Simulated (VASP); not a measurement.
**HoO3: single point with PBE**

The system is HoO3.

```
Ho O
1.0
     3.67125    0.00000    0.00000
    -1.83563    3.17940    0.00000
     0.00000    0.00000    4.04772
Ho O
1 3
Direct
  0.00000 0.00000 0.50000
  0.33333 0.66667 0.60999
  0.66667 0.33333 0.39001
  0.00000 0.00000 0.00000
```

The cell was generated, and may not be a known phase.

| Item | Value |
| --- | --- |
| Program | VASP 6.6.1 |
| Task | single point |
| Functional | PBE |
| Potentials or basis | VASP PAW PBE potentials, release 64 (Ho_3, O), 4f in core |
| Cutoff | 600 eV |
| k mesh | 6 × 6 × 4 |
| Occupations | gaussian, width 0.1 eV |
| Spin | no spin polarisation |

```json
{
  "Pressure": "36.0 GPa",
  "Largest force": "1.132 eV/Å",
  "Band gap on the k mesh": "zero (an odd number of electrons rules out a gap without spin polarisation)"
}
```

Forces on the atoms (eV/Å):
```
Ho   0.000  0.000  0.000
O    0.000  0.000  1.132
O    0.000  0.000 -1.132
O    0.000  0.000  0.000
```

Stress tensor (GPa, compression positive):
```
36.10  0.00  0.00
 0.00 36.10  0.00
 0.00  0.00 35.70
```

Levels at points of the mesh, in eV from the Fermi level:
```csv
k point,band 11,band 12,band 13,band 14,band 15,band 16
"(0.00, 0.00, 0.00)",-0.87,-0.87,0.22,0.45,0.45,7.77
"(0.50, 0.00, 0.00)",-1.32,-1.13,-0.71,0.11,0.53,7.68
"(0.00, 0.00, 0.50)",-1.34,-1.34,-0.81,0.28,0.28,9.67
"(0.50, 0.00, 0.50)",-1.98,-1.91,-0.26,0.03,0.11,9.38
```

Run time: 23 s on 1 thread of Intel(R) Xeon(R) 6975P-C (Granite Rapids), on a shared host, peak memory 0.19 GiB.

Caveat: the k points lie up to 0.39 Å⁻¹ apart, too coarse for converged energies and pressures of a metal; spin-orbit coupling is left out, which moves the levels of the heavy elements; the 4f electrons are frozen in the core, so they carry no moment and show no levels; an odd number of electrons without spin polarisation forces a metal; a magnetic or distorted state may lie lower; the run has no spin polarisation. Spin polarisation is off, so any magnetic state and its effect on volume and gap are missing.
